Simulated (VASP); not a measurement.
# AlAs (F-43m) in VASP: further runs, part 2 of 2

VASP 6.6.1.

## Step 4: Relaxation of cell and atoms, PBEsol

This run uses another cell than the first one, of 22.67 Å³/atom.

INCAR reads:

```
PREC = Accurate
ENCUT = 500
EDIFF = 1E-7
ISMEAR = -1
SIGMA = 0.05
LREAL = False
LASPH = True
NELM = 120
ALGO = Normal
ISIF = 3
LWAVE = False
LCHARG = False
GGA = PS
IBRION = 2
NSW = 80
EDIFFG = -0.02
GGA_COMPAT = False
NELMIN = 4
```

KPOINTS reads:

```
Automatic mesh
0
Gamma
  8 8 8
```

POSCAR reads:

```
AlAs
1.0
    0.0000000000      2.8304000000      2.8304000000
    2.8304000000      0.0000000000      2.8304000000
    2.8304000000      2.8304000000      0.0000000000
As Al
1 1
Direct
    0.7500000000      0.7500000000      0.7500000000
    0.0000000000      0.0000000000      0.0000000000
```

Potentials or basis: VASP PAW PBE potentials, release 64 (As, Al).

Run with:

```console
$ cat potpaw_PBE.64/As/POTCAR potpaw_PBE.64/Al/POTCAR > POTCAR
$ mpirun -np 1 vasp_std > vasp.out
```

OUTCAR:

```text
PREC = Accurate
   ENCUT = 500
   EDIFF = 1E-7
   ISMEAR = -1
   LREAL = False
   LASPH = True
   NELM = 120
   ISIF = 3
   GGA = PS
   IBRION = 2
   NSW = 80
   EDIFFG = -0.02
   NELMIN = 4

 ion  position               nearest neighbor table
   1  0.750  0.750  0.750-   2 2.45   2 2.45   2 2.45   2 2.45
   2  0.000  0.000  0.000-   1 2.45   1 2.45   1 2.45   1 2.45

  LATTYP: Found a face centered cubic cell.
 ALAT       =     5.6608000000

  Lattice vectors:

 A1 = (   0.0000000000,   2.8304000000,   2.8304000000)
 A2 = (   2.8304000000,   0.0000000000,   2.8304000000)
 A3 = (   2.8304000000,   2.8304000000,   0.0000000000)

Analysis of symmetry for initial positions (statically):
=====================================================================
 Subroutine PRICEL returns:
 Original cell was already a primitive cell.

 Routine SETGRP: Setting up the symmetry group for a
 face centered cubic supercell.

 Subroutine GETGRP returns: Found 24 space group operations
 (whereof 24 operations were pure point group operations)
 out of a pool of 48 trial point group operations.

The static configuration has the point symmetry T_d .

Analysis of symmetry for dynamics (positions and initial velocities):
=====================================================================
 Subroutine PRICEL returns:
 Original cell was already a primitive cell.

 Routine SETGRP: Setting up the symmetry group for a
 face centered cubic supercell.

 Subroutine GETGRP returns: Found 24 space group operations
 (whereof 24 operations were pure point group operations)
 out of a pool of 48 trial point group operations.

The dynamic configuration has the point symmetry T_d .
[... 122 lines left out ...]
  Thomas-Fermi vector in A             =   2.043199
   LORBIT       =      0    0 simple, 1 ext, 2 COOP (PROOUT), +10 PAW based schemes
   GGA     = PS    functional components
   LHFCALC =     F    Hartree Fock is set to
   AEXX    =    0.0000 exact exchange contribution
   IVDW    =     0    specifies the selected vdW correction
   LEPSILON=     F    determine dielectric tensor
   LRPA    =     F    only Hartree local field effects (RPA)
 conjugate gradient relaxation of ions
 non-spin polarized calculation
  energy-cutoff  :      500.00
  volume of cell :       45.35
 maximum number of plane-waves:      1174
 NGX is ok and might be reduce to    30
   NGX = 15   NGY = 15   NGZ = 15

--------------------------------------- Ionic step        1  -------------------------------------------

 number of electron       8.0000000 magnetization

 Free energy of the ion-electron system (eV)
  ---------------------------------------------------
  ext. energy  EPLUGINS =         0.00000000
  ---------------------------------------------------
  free energy    TOTEN  =       -10.06354136 eV

  energy without entropy =      -10.06354133  energy(sigma->0) =      -10.06354135

------------------------ aborting loop because EDIFF is reached ----------------------------------------

  FORCE on cell =-STRESS in cart. coord.  units (eV):
  Direction    XX          YY          ZZ          XY          YZ          ZX
  --------------------------------------------------------------------------------------
  -------------------------------------------------------------------------------------
  Total        0.2317981      0.2317981      0.2317981     -0.0000000      0.0000000      0.0000000
  in kB        8.1893052      8.1893052      8.1893052     -0.0000000      0.0000000      0.0000000
  external PRESSURE =       8.1893052 kB  Pullay stress =       0.0000000 kB
[... 59 lines left out ...]
--------------------------------------- Ionic step        3  -------------------------------------------

 number of electron       7.9999999 magnetization

 Free energy of the ion-electron system (eV)
  ---------------------------------------------------
  ext. energy  EPLUGINS =         0.00000000
  ---------------------------------------------------
  free energy    TOTEN  =       -10.06481396 eV

  energy without entropy =      -10.06481393  energy(sigma->0) =      -10.06481395

 E-fermi :   4.3857     XC(G=0):  -9.1531

 val. band max:        3.7087910673   @ k =   0.0000   0.0000   0.0000
 cond. band min:       5.0468822812   @ k =   0.5000   0.5000   0.0000
 fundamental gap:      1.3380912139
 Fermi energy:         4.3856917830

 k-point     1 :       0.0000    0.0000    0.0000
  band No.  band energies     occupation
      1      -8.1166      2.00000
      2       3.7088      2.00000
      3       3.7088      2.00000
      4       3.7088      2.00000
      5       5.6027      0.00000
      6       7.9531      0.00000
      7       7.9531      0.00000
      8       7.9531      0.00000
[... 243 lines left out ...]
 k-point    24 :      -0.3750    0.2500    0.1250
  band No.  band energies     occupation
      1      -6.4565      2.00000
      2      -1.5326      2.00000
      3       1.0199      2.00000
      4       2.1727      2.00000
      5       7.2945      0.00000
      6       7.8612      0.00000
      7      10.3084      0.00000
      8      11.2391      0.00000

 [... further k-points ...]
[... 5 lines left out ...]
  --------------------------------------------------------------------------------------
  -------------------------------------------------------------------------------------
  Total        0.0012824      0.0012824      0.0012824      0.0000000      0.0000000     -0.0000000
  in kB        0.0448084      0.0448084      0.0448084      0.0000000      0.0000000     -0.0000000
  external PRESSURE =       0.0448084 kB  Pullay stress =       0.0000000 kB
[... 17 lines left out ...]
  FREE ENERGIE OF THE ION-ELECTRON SYSTEM (eV)
  ---------------------------------------------------
  free  energy   TOTEN  =       -10.0648139625 eV

  energy  without entropy=      -10.0648139310  energy(sigma->0) =      -10.06481395

 reached required accuracy - stopping structural energy minimisation
```

OSZICAR:

```text
N       E                     dE             d eps       ncg     rms          rms(c)
DAV:   1     0.131789333387E+02    0.13179E+02   -0.31168E+03   464   0.738E+02
DAV:   2    -0.979589464251E+01   -0.22975E+02   -0.22533E+02   656   0.888E+01
DAV:   3    -0.103293816899E+02   -0.53349E+00   -0.53349E+00   592   0.182E+01
[... 21 lines left out ...]
DAV:   2    -0.100648935900E+02    0.32217E-03   -0.67677E-04   560   0.144E-01    0.445E-02
DAV:   3    -0.100648186602E+02    0.74930E-04   -0.29000E-04   512   0.847E-02    0.168E-02
DAV:   4    -0.100648143509E+02    0.43093E-05   -0.10621E-05   512   0.203E-02    0.943E-03
DAV:   5    -0.100648139216E+02    0.42933E-06   -0.13069E-06   616   0.678E-03    0.515E-03
DAV:   6    -0.100648139625E+02   -0.40935E-07   -0.31170E-08   240   0.147E-03
   3 F= -.10064814E+02 E0= -.10064814E+02  d E =-.127260E-02
```

CONTCAR:

```text
AlAs
   1.00000000000000
     0.0000000000000000    2.8408323471514176    2.8408323471514176
     2.8408323471514176    0.0000000000000000    2.8408323471514176
     2.8408323471514176    2.8408323471514176    0.0000000000000000
  As              Al
     1     1
Direct
     0.7500000000000000    0.7500000000000000    0.7500000000000000
     0.0000000000000000    0.0000000000000000    0.0000000000000000

  0.00000000E+00  0.00000000E+00  0.00000000E+00
  0.00000000E+00  0.00000000E+00  0.00000000E+00
```

It took 68 s on 1 thread of Intel Xeon 8259CL, shared host; peak memory 0.17 GiB.

What came out:

| Item | Value |
| --- | --- |
| Free energy | -10.0648 eV |
| Relaxed volume | 22.93 Å³/atom |
| Relaxed cell | a = 4.018 Å, b = 4.018 Å, c = 4.018 Å, α = 60.00°, β = 60.00°, γ = 60.00° |
| Space group after relaxing (to 0.1 Å) | F-43m (No. 216) |
| Energy gained by relaxing | 0.6 meV/atom |
| Ionic steps | 3 |
| Pressure after relaxing | 0.0 GPa |
| Band gap on the k mesh | 1.34 eV (least direct gap 1.89 eV) |

Step by step:
```
step  energy change (eV)  largest force (eV/Å)  pressure (GPa)  volume (Å³)
   1              0.0000                0.0000            0.82        45.35
   2             -0.0009                0.0000           -0.41        46.11
   3             -0.0013                0.0000            0.00        45.85
```

Final structure:
```
As Al
1.0
     0.00000    2.84083    2.84083
     2.84083    0.00000    2.84083
     2.84083    2.84083    0.00000
As Al
1 1
Direct
  0.75000 0.75000 0.75000
  0.00000 0.00000 0.00000
```

Caveat: the PAW data sets were made with another functional, which shifts forces and pressure a little.

## Step 5: The runs side by side

```csv
task,cell,gap on the mesh (eV),pressure (GPa)
single point,"a = 3.868 Å, angles 60.0°, 2 atoms",1.12,10.5
single point,"a = 4.012 Å, angles 60.0°, 2 atoms",1.33,0.3
relaxation of cell and atoms,"relaxed from a = 4.003 Å, angles 60.0°, 2 atoms",1.34,0.0
```

Alike in all rows: level PBEsol; potentials or basis VASP PAW PBE potentials, release 64 (As, Al); no spin polarisation; k mesh 8 × 8 × 8; cutoff (eV) 500; smearing fermi-dirac 0.05 eV.

Caveats: the PAW data sets were made with another functional, which shifts forces and pressure a little; the cell stands under pressure (at least some runs).

Total energies depend on the potentials used, so only differences within one code and one set of settings carry meaning.
